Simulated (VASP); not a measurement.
A run of VASP 6.6.1:

The input INCAR:

```
PREC = Accurate
ENCUT = 500
EDIFF = 1E-7
ISMEAR = 0
SIGMA = 0.1
LREAL = False
LASPH = True
NELM = 120
ALGO = Normal
ISIF = 3
LWAVE = False
LCHARG = False
GGA = PE
IBRION = 2
NSW = 50
EDIFFG = -0.003
GGA_COMPAT = False
NELMIN = 4
```

File KPOINTS:

```
Automatic mesh
0
Gamma
  18 18 18
```

The input POSCAR:

```
Al
1.0
    0.0000000000      2.0288113321      2.0288113321
    2.0288113321      0.0000000000      2.0288113321
    2.0288113321      2.0288113321      0.0000000000
Al
1
Direct
    0.0000000000      0.0000000000      0.0000000000
```

Potentials or basis: VASP PAW PBE potentials, release 64 (Al).

The run is started by

```sh
$ cat potpaw_PBE.64/Al/POTCAR > POTCAR
$ mpirun -np 1 vasp_std > vasp.out
```

Hardware: 1 thread of Intel Xeon 8481C, with other jobs on the host.

Task: Estimate the wall time of this run.

Result: Run time: 21 s on 1 thread of Intel Xeon 8481C (shared host), peak memory 0.14 GiB. Counts: scf iterations 20, k points 195, ion steps 3.
